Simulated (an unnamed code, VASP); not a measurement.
## Si: VASP beside the unnamed code

```
CELL_PARAMETERS angstrom
3.32555 0.00000 0.00000
-1.66278 2.88001 0.00000
0.00000 0.00000 5.54111
ATOMIC_POSITIONS crystal
Si 0.00000 0.00000 0.80256
Si 0.00000 0.00000 0.19744
Si 0.33333 0.66667 0.61461
Si 0.66667 0.33333 0.38539
```

Alike in both runs: task relaxation of cell and atoms; functional PBE; k mesh 6 × 6 × 4; occupations gaussian, width 0.1 eV; no spin polarisation.

|  | VASP | unnamed code |
| --- | --- | --- |
| version | VASP 6.6.1 | unnamed code |
| potentials or method | VASP PAW PBE potentials, release 64 (Si), cutoff 600 eV | scalar-relativistic, plane waves, PAW |
| valence electrons in the cell | 16 | 16 |

|  | VASP | unnamed code | unnamed code less VASP |
| --- | --- | --- | --- |
| gap on the k mesh at the Fermi level, each at its own relaxed structure (eV) | none | none | - |
| relaxed volume (Å³/atom) | 18.97 | 18.95 | -0.020 |
| relaxed cell length with the largest relative difference (Å) | 3.737 | 3.735 | -0.0027 |

A gap of «none» marks a metal or a gap that the smearing closes.

The k mesh is coarse, so the values compare programs but aren't converged. Noted on VASP's run: the volume moved by over 15 %.

Cost of the runs:

- unnamed code: 14 s of wall time on 1 thread of an Arm Neoverse V1, started by `dft run input.yaml --threads 1 --pin off --max-ram 2560MiB --backend cpu --events-out ev --progress --plain --runs-dir out`.

Each time is that of a single run on a host shared with other jobs, which can slow it. The unnamed code's time covers its whole relaxation, of 11 steps. The unnamed code was a development build. These times show the scale of the cost.
